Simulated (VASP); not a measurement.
# Cr (Fm-3m) in VASP: notebook

The runs below take Cr through single point, with r2SCAN.

Everything below comes from runs of VASP 6.6.1. Logs are shortened: lines on timing, memory, paths and dates and some standing lists are left out, and cuts for length are marked.

**1. The cell of the first run**

The structure is cubic, space group Fm-3m (No. 225). The conventional cell has a = 3.548 Å, b = 3.548 Å, c = 3.548 Å, α = 90.00°, β = 90.00°, γ = 90.00°. Within 3.3 Å of Cr (site symmetry m-3m) lie 12 Cr at 2.51 Å.

This isn't the form of Cr at room conditions, which is bcc.

**2. Single point, r2SCAN, collinear spin, ferromagnetic start (11.17 Å³/atom)**

Input file POSCAR:

```
Cr
1.0
    0.0000000000      1.7740483214      1.7740483214
    1.7740483214      0.0000000000      1.7740483214
    1.7740483214      1.7740483214      0.0000000000
Cr
1
Direct
    0.0000000000      0.0000000000      0.0000000000
```

Input file INCAR.step1:

```
PREC = Accurate
ENCUT = 520
ISMEAR = -1
SIGMA = 0.05
LREAL = F
LASPH = T
NELM = 150
ISPIN = 2
MAGMOM = 1.5
LMAXMIX = 4
NBANDS = 16
GGA = PE
ALGO = Normal
EDIFF = 1E-4
LWAVE = T
LCHARG = F
```

Input file INCAR.step2:

```
PREC = Accurate
ENCUT = 520
EDIFF = 1E-6
ISMEAR = -1
SIGMA = 0.05
LREAL = F
LASPH = T
NELM = 150
ALGO = Normal
ISIF = 2
LWAVE = F
LCHARG = F
ISPIN = 2
MAGMOM = 1.5
LORBIT = 11
LMAXMIX = 4
METAGGA = R2SCAN
LMIXTAU = T
NBANDS = 16
ISTART = 1
```

Input file KPOINTS:

```
regular mesh
0
Gamma
  17 17 17
```

Potentials or basis: VASP PAW PBE potentials, release 64 (Cr_pv).

Started as:

```console
> cat potpaw_PBE.64/Cr_pv/POTCAR > POTCAR
> cp INCAR.step1 INCAR
> mpirun -np 1 vasp_std > vasp.out
> cp INCAR.step2 INCAR
> mpirun -np 1 vasp_std > vasp.out
```

OUTCAR:

```text
PREC = Accurate
   ENCUT = 520
   EDIFF = 1E-6
   ISMEAR = -1
   LREAL = F
   LASPH = T
   NELM = 150
   ISIF = 2
   ISPIN = 2
   LORBIT = 11
   METAGGA = R2SCAN
   ISTART = 1

 ion  position               nearest neighbor table
   1  0.000  0.000  0.000-

  LATTYP: Found a face centered cubic cell.
 ALAT       =     3.5480966428

  Lattice vectors:

 A1 = (   0.0000000000,   1.7740483214,   1.7740483214)
 A2 = (   1.7740483214,   0.0000000000,   1.7740483214)
 A3 = (   1.7740483214,   1.7740483214,   0.0000000000)

Analysis of symmetry for initial positions (statically):
=====================================================================
 Subroutine PRICEL returns:
 Original cell was already a primitive cell.

 Routine SETGRP: Setting up the symmetry group for a
 face centered cubic supercell.

 Subroutine GETGRP returns: Found 48 space group operations
 (whereof 48 operations were pure point group operations)
 out of a pool of 48 trial point group operations.

The static configuration has the point symmetry O_h .

Analysis of symmetry for dynamics (positions and initial velocities):
=====================================================================
 Subroutine PRICEL returns:
 Original cell was already a primitive cell.

 Routine SETGRP: Setting up the symmetry group for a
 face centered cubic supercell.

 Subroutine GETGRP returns: Found 48 space group operations
 (whereof 48 operations were pure point group operations)
 out of a pool of 48 trial point group operations.

The dynamic configuration has the point symmetry O_h .

Analysis of structural, dynamic, and magnetic symmetry:
=====================================================================
 Subroutine PRICEL returns:
 Original cell was already a primitive cell.

 Routine SETGRP: Setting up the symmetry group for a
 face centered cubic supercell.

 Subroutine GETGRP returns: Found 48 space group operations
 (whereof 48 operations were pure point group operations)
 out of a pool of 48 trial point group operations.

The overall configuration has the point symmetry O_h .

 Subroutine INISYM returns: Found 48 space group operations
 (whereof 48 operations are pure point group operations),
 and found     1 'primitive' translations

----------------------------------------------------------------------------------------

                                     Primitive cell

  volume of cell :      11.1667
[... 100 lines left out ...]
   EMIN   =  10.00;   EMAX   =-10.00  energy-range for DOS
   EFERMI =   0.00;   METHOD = LEGACY
   ISMEAR =    -1;   SIGMA  =   0.05  broadening in eV -4-tet -1-fermi 0-gaus
   EFERMI_NEDOS =   21; number of points for ismear=-14 and -15
   IALGO  =     38    algorithm
   IMIX   =      4    mixing-type and parameters
     AMIX     =   0.40;   BMIX     =  1.00
     AMIX_MAG =   1.60;   BMIX_MAG =  1.00
  volume/ion in A,a.u.               =      11.17        75.36
  Fermi-wavevector in a.u.,A,eV,Ry     =   1.676846  3.168779 38.257024  2.811812
  Thomas-Fermi vector in A             =   2.761217
   LORBIT       =     11    0 simple, 1 ext, 2 COOP (PROOUT), +10 PAW based schemes
   METAGGA = R2SCAN    functional components
   LHFCALC =     F    Hartree Fock is set to
   AEXX    =    0.0000 exact exchange contribution
   IVDW    =     0    specifies the selected vdW correction
   LEPSILON=     F    determine dielectric tensor
   LRPA    =     F    only Hartree local field effects (RPA)
 spin polarized calculation
  energy-cutoff  :      520.00
  volume of cell :       11.17
 maximum number of plane-waves:       312
   NGX =  9   NGY =  9   NGZ =  9

 number of electron      11.9999996 magnetization      -0.0001179

 Free energy of the ion-electron system (eV)
  ---------------------------------------------------
  ext. energy  EPLUGINS =         0.00000000
  ---------------------------------------------------
  free energy    TOTEN  =       -14.33894593 eV

  energy without entropy =      -14.32541502  energy(sigma->0) =      -14.33218047

 E-fermi :  11.1633     XC(G=0): -15.1856

 val. band max:       11.1516456566   @ k =   0.1765   0.1176   0.0000
 cond. band min:      11.1640890143   @ k =  -0.2941   0.1176   0.0000
 fundamental gap:      0.0124433577
 Fermi energy:        11.1633174712

 spin component 1

 k-point     1 :       0.0000    0.0000    0.0000
  band No.  band energies     occupation
      1     -32.7165      1.00000
      2     -32.7165      1.00000
      3     -32.7165      1.00000
      4       2.8901      1.00000
      5      10.6388      0.99997
      6      10.6388      0.99997
[... 435 lines left out ...]
      5      10.1783      1.00000
      6      10.9281      0.99102
[... 8 lines left out ...]
     15      42.3833      0.00000
     16      44.6323      0.00000

 [... further k-points ...]

 spin component 2

 k-point     1 :       0.0000    0.0000    0.0000
  band No.  band energies     occupation
      1     -32.7167      1.00000
      2     -32.7166      1.00000
      3     -32.7166      1.00000
      4       2.8900      1.00000
      5      10.6387      0.99997
      6      10.6387      0.99997
[... 435 lines left out ...]
      5      10.1781      1.00000
      6      10.9279      0.99105
[... 8 lines left out ...]
     15      42.3832      0.00000
     16      44.6322      0.00000

 [... further k-points ...]

------------------------ aborting loop because EDIFF is reached ----------------------------------------

  FORCE on cell =-STRESS in cart. coord.  units (eV):
  Direction    XX          YY          ZZ          XY          YZ          ZX
  --------------------------------------------------------------------------------------
  -------------------------------------------------------------------------------------
  Total        0.8522616      0.8522616      0.8522616      0.0000000     -0.0000000      0.0000000
  in kB      122.2804878    122.2804878    122.2804878      0.0000000     -0.0000000      0.0000000
  external PRESSURE =     122.2804878 kB  Pullay stress =       0.0000000 kB

 VOLUME and BASIS-vectors are now :
 -----------------------------------------------------------------------------
  energy-cutoff  :      520.00
  volume of cell :       11.17
      direct lattice vectors                 reciprocal lattice vectors
     0.000000000  1.774048321  1.774048321    -0.281841252  0.281841252  0.281841252
     1.774048321  0.000000000  1.774048321     0.281841252 -0.281841252  0.281841252
     1.774048321  1.774048321  0.000000000     0.281841252  0.281841252 -0.281841252

 POSITION                                       TOTAL-FORCE (eV/Angst)
 -----------------------------------------------------------------------------------
      0.00000      0.00000      0.00000        -0.000000     -0.000000     -0.000000
 -----------------------------------------------------------------------------------
    total drift:                                0.000000      0.000000      0.000000

  FREE ENERGIE OF THE ION-ELECTRON SYSTEM (eV)
  ---------------------------------------------------
  free  energy   TOTEN  =       -14.3389459266 eV

  energy  without entropy=      -14.3254150204  energy(sigma->0) =      -14.33218047

 total charge

# of ion       s       p       d       tot
------------------------------------------
    1        0.709   6.428   4.232  11.369

 magnetization (x)

# of ion       s       p       d       tot
------------------------------------------
    1       -0.000  -0.000  -0.000  -0.000
```

OUTCAR.step1:

```text
PREC = Accurate
   ENCUT = 520
   ISMEAR = -1
   LREAL = F
   LASPH = T
   NELM = 150
[... 1148 lines left out ...]

 POSITION                                       TOTAL-FORCE (eV/Angst)
 -----------------------------------------------------------------------------------
      0.00000      0.00000      0.00000         0.000000      0.000000      0.000000
 -----------------------------------------------------------------------------------
    total drift:                                0.000000     -0.000000      0.000000

  FREE ENERGIE OF THE ION-ELECTRON SYSTEM (eV)
  ---------------------------------------------------
  free  energy   TOTEN  =        -9.0968453427 eV

  energy  without entropy=       -9.0827724095  energy(sigma->0) =       -9.08980888
```

Run time: 3.6 min. Hardware: 1 thread of Intel Xeon Platinum 8259CL at 2.50GHz (Skylake/Cascade Lake), shared host; peak memory 0.17 GiB.

Results:

| Property | Result |
| --- | --- |
| Free energy | -14.3389 eV |
| Pressure | 12.2 GPa |
| Band gap on the k mesh | zero (filled and empty bands overlap) |
| Net moment | 0.00 μB per cell |
| Valence electrons inside the program's atomic spheres | Cr 11.37 |

Caveat: the cell stands under pressure; the moments typed at the start vanished in this run; the PAW data sets were made with another functional, which shifts forces and pressure a little.

**3. Single point, r2SCAN, collinear spin, ferromagnetic start (11.63 Å³/atom)**

This run uses another cell than the first one, of 11.63 Å³/atom.

Input file POSCAR:

```
Cr
1.0
    0.0000000000      1.7983533734      1.7983533734
    1.7983533734      0.0000000000      1.7983533734
    1.7983533734      1.7983533734      0.0000000000
Cr
1
Direct
    0.0000000000      0.0000000000      0.0000000000
```

Input file INCAR.step1:

```
SYSTEM = Cr
ALGO = Normal
EDIFF = 1E-4
ENCUT = 520
GGA = PE
ISMEAR = -1
ISPIN = 2
LASPH = .True.
LCHARG = .False.
LMAXMIX = 4
LREAL = .False.
LWAVE = .True.
MAGMOM = 1.5
NBANDS = 16
NELM = 150
PREC = Accurate
SIGMA = 0.05
```

Input file INCAR.step2:

```
SYSTEM = Cr
ALGO = Normal
EDIFF = 1E-6
ENCUT = 520
ISIF = 2
ISMEAR = -1
ISPIN = 2
ISTART = 1
LASPH = .True.
LCHARG = .False.
LMAXMIX = 4
LMIXTAU = .True.
LORBIT = 11
LREAL = .False.
LWAVE = .False.
MAGMOM = 1.5
METAGGA = R2SCAN
NBANDS = 16
NELM = 150
PREC = Accurate
SIGMA = 0.05
```

Input file KPOINTS:

```
k-points
0
Gamma
  17 17 17
  0 0 0
```

Potentials or basis: VASP PAW PBE potentials, release 64 (Cr_pv).

Started as:

```console
> cat potpaw_PBE.64/Cr_pv/POTCAR > POTCAR
> cp INCAR.step1 INCAR
> mpirun -np 1 vasp_std > vasp.out
> cp INCAR.step2 INCAR
> mpirun -np 1 vasp_std > vasp.out
```

OUTCAR:

```text
SYSTEM = Cr
   EDIFF = 1E-6
   ENCUT = 520
   ISIF = 2
   ISMEAR = -1
   ISPIN = 2
   ISTART = 1
   LASPH = .True.
   LORBIT = 11
   LREAL = .False.
   METAGGA = R2SCAN
   NELM = 150
   PREC = Accurate

 ion  position               nearest neighbor table
   1  0.000  0.000  0.000-

  LATTYP: Found a face centered cubic cell.
 ALAT       =     3.5967067468

  Lattice vectors:

[... 1119 lines left out ...]
  Direction    XX          YY          ZZ          XY          YZ          ZX
  --------------------------------------------------------------------------------------
  -------------------------------------------------------------------------------------
  Total        0.0533941      0.0533941      0.0533941      0.0000000     -0.0000000      0.0000000
  in kB        7.3544324      7.3544324      7.3544324      0.0000000     -0.0000000      0.0000000
  external PRESSURE =       7.3544324 kB  Pullay stress =       0.0000000 kB

 VOLUME and BASIS-vectors are now :
 -----------------------------------------------------------------------------
  energy-cutoff  :      520.00
  volume of cell :       11.63
      direct lattice vectors                 reciprocal lattice vectors
     0.000000000  1.798353373  1.798353373    -0.278032119  0.278032119  0.278032119
     1.798353373  0.000000000  1.798353373     0.278032119 -0.278032119  0.278032119
     1.798353373  1.798353373  0.000000000     0.278032119  0.278032119 -0.278032119

 POSITION                                       TOTAL-FORCE (eV/Angst)
 -----------------------------------------------------------------------------------
      0.00000      0.00000      0.00000        -0.000000     -0.000000     -0.000000
 -----------------------------------------------------------------------------------
    total drift:                                0.000000      0.000000      0.000000

  FREE ENERGIE OF THE ION-ELECTRON SYSTEM (eV)
  ---------------------------------------------------
  free  energy   TOTEN  =       -14.3573022773 eV

  energy  without entropy=      -14.3432083915  energy(sigma->0) =      -14.35025533

 total charge

# of ion       s       p       d       tot
------------------------------------------
    1        0.706   6.405   4.176  11.287

 magnetization (x)

# of ion       s       p       d       tot
------------------------------------------
    1        0.000   0.000   0.003   0.003
```

OUTCAR.step1:

```text
SYSTEM = Cr
   EDIFF = 1E-4
   ENCUT = 520
   GGA = PE
   ISMEAR = -1
   ISPIN = 2
   LASPH = .True.
[... 1148 lines left out ...]
 -----------------------------------------------------------------------------------
      0.00000      0.00000      0.00000         0.000000      0.000000      0.000000
 -----------------------------------------------------------------------------------
    total drift:                                0.000000      0.000000      0.000000

  FREE ENERGIE OF THE ION-ELECTRON SYSTEM (eV)
  ---------------------------------------------------
  free  energy   TOTEN  =        -9.1269022352 eV

  energy  without entropy=       -9.1118238036  energy(sigma->0) =       -9.11936302
```

It took 3.9 min on 1 thread of Intel Xeon Platinum 8259CL at 2.50GHz (Skylake/Cascade Lake), shared host; peak memory 0.17 GiB.

What came out:

```
Free energy                                           : -14.3573 eV
Pressure                                              : 0.7 GPa
Band gap on the k mesh                                : zero (filled and empty bands overlap)
Net moment                                            : 0.00 μB per cell
Valence electrons inside the program's atomic spheres : Cr 11.29
```

Levels at points of the mesh, in eV from the Fermi level:
Spin up:
```csv
k point,band 4,band 5,band 6,band 7,band 8,band 9
"(0.00, 0.00, 0.00)",-8.14,-0.49,-0.49,-0.49,1.58,1.58
```
Spin down:
```tsv
k point	band 3	band 4	band 5	band 6	band 7	band 8	band 9	band 10
(0.00, 0.00, 0.00)	-43.96	-8.14	-0.49	-0.49	-0.49	1.58	1.58	3.54
```

Caveat: the moments typed at the start vanished in this run; the PAW data sets were made with another functional, which shifts forces and pressure a little.

**4. Single point, r2SCAN, collinear spin, ferromagnetic start (12.10 Å³/atom)**

This run uses another cell than the first one, of 12.10 Å³/atom.

Input file POSCAR:

```
Cr
1.0
    0.0000000000      1.8220186317      1.8220186317
    1.8220186317      0.0000000000      1.8220186317
    1.8220186317      1.8220186317      0.0000000000
Cr
1
Direct
    0.0000000000      0.0000000000      0.0000000000
```

Input file INCAR.step1:

```
SYSTEM = Cr
PREC     = Accurate       ! precision mode
ENCUT    = 520            ! plane-wave cutoff, eV
ISMEAR   = -1             ! smearing method
SIGMA    = 0.05           ! smearing width, eV
LREAL    = .False.        ! projectors in reciprocal space
LASPH    = .True.         ! aspherical terms in the spheres
NELM     = 150            ! most SCF steps
ISPIN    = 2              ! spin polarisation
MAGMOM   = 1.5            ! initial moments
LMAXMIX  = 4              ! l up to which the mixer works
NBANDS   = 16             ! bands
GGA      = PE             ! functional
ALGO     = Normal         ! electronic algorithm
EDIFF    = 1E-4           ! SCF threshold, eV
LWAVE    = .True.         ! write WAVECAR
LCHARG   = .False.        ! write CHGCAR
```

Input file INCAR.step2:

```
SYSTEM = Cr
PREC     = Accurate       ! precision mode
ENCUT    = 520            ! plane-wave cutoff, eV
EDIFF    = 1E-7           ! SCF threshold, eV
ISMEAR   = -1             ! smearing method
SIGMA    = 0.05           ! smearing width, eV
LREAL    = .False.        ! projectors in reciprocal space
LASPH    = .True.         ! aspherical terms in the spheres
NELM     = 150            ! most SCF steps
ALGO     = Normal         ! electronic algorithm
ISIF     = 2              ! what is computed and relaxed
LWAVE    = .False.        ! write WAVECAR
LCHARG   = .False.        ! write CHGCAR
ISPIN    = 2              ! spin polarisation
MAGMOM   = 1.5            ! initial moments
LORBIT   = 11             ! projections on sites
LMAXMIX  = 4              ! l up to which the mixer works
METAGGA  = R2SCAN         ! meta-GGA
LMIXTAU  = .True.       
NBANDS   = 16             ! bands
ISTART   = 1
```

Input file KPOINTS:

```
regular mesh
0
Gamma
  17 17 17
  0 0 0
```

Started as:

```console
> cat potpaw_PBE.64/Cr_pv/POTCAR > POTCAR
> cp INCAR.step1 INCAR
> mpirun -np 1 vasp_std > vasp.out
> cp INCAR.step2 INCAR
> mpirun -np 1 vasp_std > vasp.out
```

It took 5.4 min on 1 thread of Intel Xeon Platinum 8259CL at 2.50GHz (Skylake/Cascade Lake), shared host; peak memory 0.17 GiB.

Results (log left out):

| Quantity | Value |
| --- | --- |
| Free energy | -14.3454 eV |
| Pressure | -8.7 GPa |
| Band gap on the k mesh | zero (filled and empty bands overlap) |
| Net moment | 0.00 μB per cell |
| Valence electrons inside the program's atomic spheres | Cr 11.21 |

Levels at points of the mesh, in eV from the Fermi level:
Spin up:
| k point | band 4 | band 5 | band 6 | band 7 | band 8 | band 9 |
| --- | --- | --- | --- | --- | --- | --- |
| (0.00, 0.00, 0.00) | -8.01 | -0.46 | -0.46 | -0.46 | 1.50 | 1.50 |
Spin down:
| k point | band 3 | band 4 | band 5 | band 6 | band 7 | band 8 | band 9 | band 10 |
| --- | --- | --- | --- | --- | --- | --- | --- | --- |
| (0.00, 0.00, 0.00) | -44.04 | -8.01 | -0.46 | -0.46 | -0.46 | 1.51 | 1.51 | 3.44 |

Caveat: the cell stands under tension; the moments typed at the start vanished in this run; the PAW data sets were made with another functional, which shifts forces and pressure a little.

[end of part 1 of 2]
